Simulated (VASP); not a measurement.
The system is Cd2SO.

```xyz
4
Lattice="3.6477 0.0000 0.0000 0.0000 3.6477 0.0000 0.0000 0.0000 4.9079" Properties=species:S:1:pos:R:3 pbc="T T T"
Cd    0.0000    0.0000    0.0000
Cd    1.8238    1.8238    2.4540
S     0.0000    0.0000    2.4540
O     1.8238    1.8238    0.0000
```

The cell was generated, and may not be a known phase.

```yaml
Program: VASP 6.6.1
Task: relaxation of cell and atoms
Functional: PBE
Potentials_or_basis: VASP PAW PBE potentials, release 64 (Cd, S, O)
Cutoff: 600 eV
k_mesh: 4 × 4 × 3
Occupations: gaussian, width 0.15 eV
Spin: no spin polarisation
```

At the start: pressure 6.9 GPa; volume 16.33 Å³/atom.

Question: Where does the relaxation end?

Answer: Over 3 steps the energy falls by 23.9 meV/atom and the volume is 17.46 Å³/atom (+6.9 %); space group P4/mmm (No. 123, to 0.1 Å) before and after.

Step by step:
| step | energy change (eV) | largest force (eV/Å) | pressure (GPa) | volume (Å³) |
| --- | --- | --- | --- | --- |
| 1 | 0.0000 | 0.0000 | 6.90 | 65.30 |
| 2 | -0.0751 | 0.0000 | -2.73 | 72.17 |
| 3 | -0.0957 | 0.0000 | -0.08 | 69.83 |

Final structure:
```cif
data_structure
_symmetry_space_group_name_H-M 'P 1'
_symmetry_Int_Tables_number 1
_cell_length_a 3.7167
_cell_length_b 3.7167
_cell_length_c 5.0549
_cell_angle_alpha 90.000
_cell_angle_beta 90.000
_cell_angle_gamma 90.000
_cell_volume 69.83
loop_
_atom_site_label
_atom_site_type_symbol
_atom_site_fract_x
_atom_site_fract_y
_atom_site_fract_z
_atom_site_occupancy
Cd1 Cd 0.00000 0.00000 0.00000 1
Cd2 Cd 0.50000 0.50000 0.50000 1
S1 S 0.00000 0.00000 0.50000 1
O1 O 0.50000 0.50000 0.00000 1
```

Caveat: the k points lie up to 0.42 Å⁻¹ apart in the final cell.

The PBE cell relaxation behind this (4 atoms in its input) took 2.1 min (wall time) on one MPI rank of Intel Xeon 8481C. Command: `mpirun -np 1 vasp_std > vasp.out`. The host was shared with other jobs, which can slow a run.
